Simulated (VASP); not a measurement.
# Hf3F in VASP: further runs

Runs on Hf3F. Level: LDA. Tasks: single point.

All numbers are computed with VASP 6.6.1; they aren't measurements. Logs are shortened: lines on timing, memory, paths and dates and some standing lists are left out, and cuts for length are marked.

**1. The cell of the first run**

The cell holds a slab with vacuum, 4 atoms: a = 3.083 Å, b = 3.083 Å, c = 21.093 Å, α = 90.00°, β = 90.00°, γ = 90.00°.

**2. Single point, LDA**

File INCAR:

```
PREC = Accurate
ENCUT = 520
EDIFF = 1E-7
ISMEAR = 0
SIGMA = 0.1
LREAL = False
LASPH = True
NELM = 100
ALGO = Normal
ISIF = 2
LWAVE = False
LCHARG = False
LDIPOL = True
IDIPOL = 3
DIPOL = 0.5 0.5 0.340
GGA = CA
NBANDS = 26
```

File KPOINTS:

```
regular mesh
0
Gamma
  9 9 1
```

File POSCAR:

```
Hf3F
1.0
    3.0829071749      0.0000000000      0.0000000000
    0.0000000000      3.0829071749      0.0000000000
    0.0000000000      0.0000000000     21.0927836031
Hf F
3 1
Direct
    0.5000000000      0.5000000000      0.1896383178
    0.0000000000      0.0000000000      0.2867330108
    0.5000000000      0.5000000000      0.3836754672
    0.5000000000      0.5000000000      0.5007771284
```

Potentials or basis: VASP PAW LDA potentials, release 64 (Hf_pv, F).

Command:

```console
> cat potpaw_LDA.64/Hf_pv/POTCAR potpaw_LDA.64/F/POTCAR > POTCAR
> mpirun -np 1 vasp_std > vasp.out
```

OUTCAR:

```text
PREC = Accurate
   ENCUT = 520
   EDIFF = 1E-7
   ISMEAR = 0
   LREAL = False
   LASPH = True
   NELM = 100
   ISIF = 2
   GGA = CA

 ion  position               nearest neighbor table
   1  0.500  0.500  0.190-   2 2.99   2 2.99   2 2.99   2 2.99
   2  0.000  0.000  0.287-   3 2.99   3 2.99   3 2.99   3 2.99   1 2.99   1 2.99   1 2.99   1 2.99

   3  0.500  0.500  0.384-   4 2.47   2 2.99   2 2.99   2 2.99   2 2.99
   4  0.500  0.500  0.501-   3 2.47

  LATTYP: Found a simple tetragonal cell.
 ALAT       =     3.0829071749
 C/A-ratio  =     6.8418484263

  Lattice vectors:

 A1 = (   3.0829071749,   0.0000000000,   0.0000000000)
 A2 = (   0.0000000000,   3.0829071749,   0.0000000000)
 A3 = (   0.0000000000,   0.0000000000,  21.0927836031)

Analysis of symmetry for initial positions (statically):
=====================================================================
 Subroutine PRICEL returns:
 Original cell was already a primitive cell.

 Routine SETGRP: Setting up the symmetry group for a
 simple tetragonal supercell.

 Subroutine GETGRP returns: Found  8 space group operations
 (whereof  8 operations were pure point group operations)
 out of a pool of 16 trial point group operations.

The static configuration has the point symmetry C_4v.

Analysis of symmetry for dynamics (positions and initial velocities):
=====================================================================
 Subroutine PRICEL returns:
 Original cell was already a primitive cell.

 Routine SETGRP: Setting up the symmetry group for a
 simple tetragonal supercell.

 Subroutine GETGRP returns: Found  8 space group operations
 (whereof  8 operations were pure point group operations)
 out of a pool of 16 trial point group operations.

The dynamic configuration has the point symmetry C_4v.

 Subroutine INISYM returns: Found  8 space group operations
 (whereof  8 operations are pure point group operations),
 and found     1 'primitive' translations

----------------------------------------------------------------------------------------

                                     Primitive cell

  volume of cell :     200.4725

  direct lattice vectors                    reciprocal lattice vectors
     3.082907175  0.000000000  0.000000000     0.324369157  0.000000000  0.000000000
     0.000000000  3.082907175  0.000000000     0.000000000  0.324369157  0.000000000
[... 85 lines left out ...]
   ISIF   =      2    stress and relaxation
   ISYM   =      2    0-nonsym 1-usesym 2-fastsym
   POTIM  = 0.5000    time-step for ionic-motion
   TEBEG  =    0.0;   TEEND  =   0.0 temperature during run
   PSTRESS=    0.0 pullay stress
   NELECT =      37.0000    total number of electrons
   NUPDOWN=      -1.0000    fix difference up-down
   EMIN   =  10.00;   EMAX   =-10.00  energy-range for DOS
   EFERMI =   0.00;   METHOD = LEGACY
   ISMEAR =     0;   SIGMA  =   0.10  broadening in eV -4-tet -1-fermi 0-gaus
   EFERMI_NEDOS =   21; number of points for ismear=-14 and -15
   IALGO  =     38    algorithm
   IMIX   =      4    mixing-type and parameters
     AMIX     =   0.40;   BMIX     =  1.00
     AMIX_MAG =   1.60;   BMIX_MAG =  1.00
  volume/ion in A,a.u.               =      50.12       338.21
  Fermi-wavevector in a.u.,A,eV,Ry     =   0.932088  1.761392 11.820591  0.868789
  Thomas-Fermi vector in A             =   2.058650
   LORBIT       =      0    0 simple, 1 ext, 2 COOP (PROOUT), +10 PAW based schemes
   GGA     = CA    functional components
   LHFCALC =     F    Hartree Fock is set to
   AEXX    =    0.0000 exact exchange contribution
   IVDW    =     0    specifies the selected vdW correction
   LEPSILON=     F    determine dielectric tensor
   LRPA    =     F    only Hartree local field effects (RPA)
 non-spin polarized calculation
 Gauss-broadening in eV      SIGMA  =   0.10
  energy-cutoff  :      520.00
  volume of cell :      200.47
 maximum number of plane-waves:      5418
 NGX is ok and might be reduce to    24

 dipolmoment           0.000000      0.000000     -0.028775 electrons x Angstroem

 number of electron      37.0000014 magnetization

 dipolmoment           0.000000      0.000000      0.357161 electrons x Angstroem

 Free energy of the ion-electron system (eV)
  ---------------------------------------------------
  ext. energy  EPLUGINS =         0.00000000
  ---------------------------------------------------
  free energy    TOTEN  =       -34.29634015 eV

  energy without entropy =      -34.26201633  energy(sigma->0) =      -34.27917824

 E-fermi :  -3.4178     XC(G=0):  -5.1571

 val. band max:       -3.4212749139   @ k =   0.0000   0.0000   0.0000
 cond. band min:      -3.4145615410   @ k =   0.3333   0.0000   0.0000
 fundamental gap:      0.0067133728
 Fermi energy:        -3.4178177872

 k-point     1 :       0.0000    0.0000    0.0000
  band No.  band energies     occupation
      1     -34.1416      2.00000
      2     -33.9365      2.00000
      3     -33.6694      2.00000
      4     -33.6694      2.00000
      5     -33.5866      2.00000
      6     -33.5866      2.00000
[... 424 lines left out ...]
     25       1.0278      0.00000
     26       1.8865      0.00000

------------------------ aborting loop because EDIFF is reached ----------------------------------------

 vacuum level on the upper side and lower side of the slab       (xc-potential included)         3.169        -3.489

  FORCE on cell =-STRESS in cart. coord.  units (eV):
  Direction    XX          YY          ZZ          XY          YZ          ZX
  --------------------------------------------------------------------------------------
  -------------------------------------------------------------------------------------
  Total       -0.1059938     -0.1059938    -10.4828720      0.0000000      0.0000000      0.0000000
  in kB       -0.8471034     -0.8471034    -83.7791732      0.0000000      0.0000000      0.0000000
  external PRESSURE =     -28.4911267 kB  Pullay stress =       0.0000000 kB

 VOLUME and BASIS-vectors are now :
 -----------------------------------------------------------------------------
  energy-cutoff  :      520.00
  volume of cell :      200.47
      direct lattice vectors                 reciprocal lattice vectors
     3.082907175  0.000000000  0.000000000     0.324369157  0.000000000  0.000000000
     0.000000000  3.082907175  0.000000000     0.000000000  0.324369157  0.000000000
     0.000000000  0.000000000 21.092783603     0.000000000  0.000000000  0.047409579

 POSITION                                       TOTAL-FORCE (eV/Angst)
 -----------------------------------------------------------------------------------
      1.54145      1.54145      4.00000         0.000000     -0.000000      0.041522
      0.00000      0.00000      6.04800         0.000000     -0.000000     -0.603168
      1.54145      1.54145      8.09278         0.000000     -0.000000      5.237510
      1.54145      1.54145     10.56278         0.000000      0.000000     -4.675864
 -----------------------------------------------------------------------------------
    total drift:                                0.000000      0.000000      0.000644

  FREE ENERGIE OF THE ION-ELECTRON SYSTEM (eV)
  ---------------------------------------------------
  free  energy   TOTEN  =       -34.2963401512 eV

  energy  without entropy=      -34.2620163332  energy(sigma->0) =      -34.27917824

 vacuum level on the upper side and lower side of the slab         7.456         0.623
```

OSZICAR:

```text
N       E                     dE             d eps       ncg     rms          rms(c)
DAV:   1     0.160090427651E+03    0.16009E+03   -0.19814E+04  1012   0.117E+03
DAV:   2    -0.268011095544E+02   -0.18689E+03   -0.18211E+03   992   0.280E+02
DAV:   3    -0.390457232898E+02   -0.12245E+02   -0.12048E+02   972   0.576E+01
[... 13 lines left out ...]
DAV:  67    -0.342963386274E+02   -0.14085E-06   -0.26370E-07   568   0.246E-03    0.873E-03
DAV:  68    -0.342963390840E+02   -0.45658E-06   -0.45917E-07   770   0.248E-03    0.238E-03
DAV:  69    -0.342963397473E+02   -0.66327E-06   -0.37495E-07   604   0.201E-03    0.440E-03
DAV:  70    -0.342963401088E+02   -0.36150E-06   -0.41653E-08   478   0.941E-04    0.491E-03
DAV:  71    -0.342963401512E+02   -0.42419E-07   -0.61820E-08   472   0.857E-04
   1 F= -.34296340E+02 E0= -.34279178E+02  d E =-.343238E-01
```

stdout:

```text
POSCAR found type information on POSCAR HfF
 POSCAR found :  2 types and       4 ions
 scaLAPACK will be used
 LDA part: xc-table for (Slater(with rela. corr.)+CA(PZ))
 , standard interpolation
 POSCAR, INCAR and KPOINTS ok, starting setup
 FFT: planning ... GRIDC
 FFT: planning ... GRID_SOFT
 FFT: planning ... GRID
 WAVECAR not read
 entering main loop
```

It took 5 min on 1 thread of Intel Xeon Platinum 8488C (Sapphire Rapids), shared host; peak memory 0.26 GiB.

What came out:

```
Free energy            : -34.2963 eV
Largest force          : 5.238 eV/Å
Band gap on the k mesh : zero (an odd number of electrons rules out a gap without spin polarisation)
```

Forces in eV/Å, atoms in the order of the input:
```
Hf   0.000  0.000  0.042
Hf   0.000  0.000 -0.603
Hf   0.000  0.000  5.238
F    0.000  0.000 -4.676
```

Levels at points of the mesh, in eV from the Fermi level:
```
           k point  band 16  band 17  band 18  band 19  band 20  band 21
(0.00, 0.00, 0.00)    -0.98    -0.19    -0.19     0.00     0.99     1.80
```

Caveat: spin-orbit coupling is left out, which moves the levels of the heavy elements.

**3. Single point, LDA**

File INCAR:

```
ALGO     = Normal         # electronic algorithm
DIPOL    = 0.5 0.5 0.315
EDIFF    = 1E-7           # SCF threshold, eV
ENCUT    = 520            # plane-wave cutoff, eV
GGA      = CA             # functional
IDIPOL   = 3            
ISIF     = 2              # what is computed and relaxed
ISMEAR   = 0              # smearing method
LASPH    = T              # aspherical terms in the spheres
LCHARG   = F              # write CHGCAR
LDIPOL   = T            
LREAL    = F              # projectors in reciprocal space
LWAVE    = F              # write WAVECAR
NBANDS   = 26             # bands
NELM     = 80             # most SCF steps
PREC     = Accurate       # precision mode
SIGMA    = 0.1            # smearing width, eV
```

File KPOINTS:

```
k-points
0
Gamma
  9 9 1
```

Edit POSCAR of step 2 so:

```diff
@@ -11,2 +11,2 @@
     0.5000000000      0.5000000000      0.3836754672
-    0.5000000000      0.5000000000      0.5007771284
+    1.0000000000      1.0000000000      0.4002688200
```

Potentials or basis: VASP PAW LDA potentials, release 64 (Hf_pv, F).

Command:

```console
> cat potpaw_LDA.64/Hf_pv/POTCAR potpaw_LDA.64/F/POTCAR > POTCAR
> mpirun -np 1 vasp_std > vasp.out
```

Wall time 2.1 min (1 thread of Intel Xeon Platinum 8488C (Sapphire Rapids), shared host); peak memory 0.26 GiB.

It converged, with:

| Quantity | Value |
| --- | --- |
| Free energy | -35.8317 eV |
| Largest force | 1.700 eV/Å |
| Band gap on the k mesh | zero (an odd number of electrons rules out a gap without spin polarisation) |

Forces in eV/Å, atoms in the order of the input:
```
Hf   0.000  0.000  0.092
Hf   0.000  0.000 -1.574
Hf   0.000  0.000 -0.218
F    0.000  0.000  1.700
```

Levels at points of the mesh, in eV from the Fermi level:
```csv
k point,band 17,band 18,band 19,band 20,band 21,band 22
"(0.00, 0.00, 0.00)",-1.55,-1.54,0.03,0.52,0.65,1.11
```

Caveat: spin-orbit coupling is left out, which moves the levels of the heavy elements.

**4. Single point, LDA**

File INCAR:

```
SYSTEM = Hf3F
  PREC = Accurate
  ENCUT = 520
  EDIFF = 1E-6
  ISMEAR = 0
  SIGMA = 0.1
  LREAL = .False.
  LASPH = .True.
  NELM = 80
  ALGO = Normal
  ISIF = 2
  LWAVE = .False.
  LCHARG = .False.
  LDIPOL = .True.
  IDIPOL = 3
  DIPOL = 0.5 0.5 0.328
  NBANDS = 26
```

File KPOINTS:

```
Automatic mesh
0
Gamma
  9 9 1
  0 0 0
```

Edit POSCAR of step 3 so:

```diff
@@ -11,2 +11,2 @@
     0.5000000000      0.5000000000      0.3836754672
-    1.0000000000      1.0000000000      0.4002688200
+    1.0000000000      1.0000000000      0.4505229742
```

Command:

```console
> cat potpaw_LDA.64/Hf_pv/POTCAR potpaw_LDA.64/F/POTCAR > POTCAR
> mpirun -np 1 vasp_std > vasp.out
```

Run time: 1.9 min. Hardware: 1 thread of Intel Xeon Platinum 8488C (Sapphire Rapids), shared host; peak memory 0.26 GiB.

The run converged. Its results:

```
Free energy            : -36.4577 eV
Largest force          : 2.111 eV/Å
Band gap on the k mesh : zero (an odd number of electrons rules out a gap without spin polarisation)
```

Forces on the atoms (eV/Å):
```
Hf   0.000  0.000  0.161
Hf   0.000  0.000 -0.967
Hf   0.000  0.000  2.111
F    0.000  0.000 -1.305
```

Levels at points of the mesh, in eV from the Fermi level:
```tsv
k point	band 16	band 17	band 18	band 19	band 20	band 21
(0.00, 0.00, 0.00)	-2.46	-2.38	-1.25	0.00	0.82	1.45
```

Caveat: spin-orbit coupling is left out, which moves the levels of the heavy elements.

**5. Single point, LDA**

File INCAR:

```
SYSTEM = Hf3F
PREC = Accurate
ENCUT = 520
EDIFF = 1E-7
ISMEAR = 0
SIGMA = 0.1
LREAL = .FALSE.
LASPH = .TRUE.
NELM = 100
ALGO = Normal
ISIF = 2
LWAVE = .FALSE.
LCHARG = .FALSE.
LDIPOL = .TRUE.
IDIPOL = 3
DIPOL = 0.5 0.5 0.334
GGA = CA
NBANDS = 26
```

File KPOINTS:

```
regular mesh
0
G
  9 9 1
  0 0 0
```

Edit POSCAR of step 4 so:

```diff
@@ -11,2 +11,2 @@
     0.5000000000      0.5000000000      0.3836754672
-    1.0000000000      1.0000000000      0.4505229742
+    0.5000000000      0.5000000000      0.4756500513
```

Command:

```console
> cat potpaw_LDA.64/Hf_pv/POTCAR potpaw_LDA.64/F/POTCAR > POTCAR
> mpirun -np 1 vasp_std > vasp.out
```

Run time: 3 min. Hardware: 1 thread of Intel Xeon Platinum 8488C (Sapphire Rapids), shared host; peak memory 0.27 GiB.

It converged, with:

```
Free energy            : -36.6379 eV
Largest force          : 2.948 eV/Å
Band gap on the k mesh : zero (an odd number of electrons rules out a gap without spin polarisation)
```

Forces in eV/Å, atoms in the order of the input:
```
Hf   0.000  0.000  0.070
Hf   0.000  0.000 -0.865
Hf   0.000  0.000  2.948
F    0.000  0.000 -2.154
```

Levels at points of the mesh, in eV from the Fermi level:
```tsv
k point	band 15	band 16	band 17	band 18	band 19	band 20	band 21	band 22
(0.00, 0.00, 0.00)	-3.60	-3.39	-2.32	-0.99	0.00	0.97	1.84	1.84
```

Caveat: spin-orbit coupling is left out, which moves the levels of the heavy elements.

**6. Summary**

| cell | gap on the mesh (eV) | largest force (eV/Å) |
| --- | --- | --- |
| as given, atomic positions A | none | 5.24 |
| as given, atomic positions B | none | 1.70 |
| as given, atomic positions C | none | 2.11 |
| as given, atomic positions D | none | 2.95 |

Alike in all rows: task single point; level LDA; potentials or basis VASP PAW LDA potentials, release 64 (Hf_pv, F); no spin polarisation; k mesh 9 × 9 × 1; cutoff (eV) 520; smearing gaussian 0.1 eV.

Caveats: spin-orbit coupling is left out, which moves the levels of the heavy elements.

Absolute energies hang on the potentials; compare differences alone.

The gap in the log of VASP goes by the Fermi energy; the results here count the filled bands.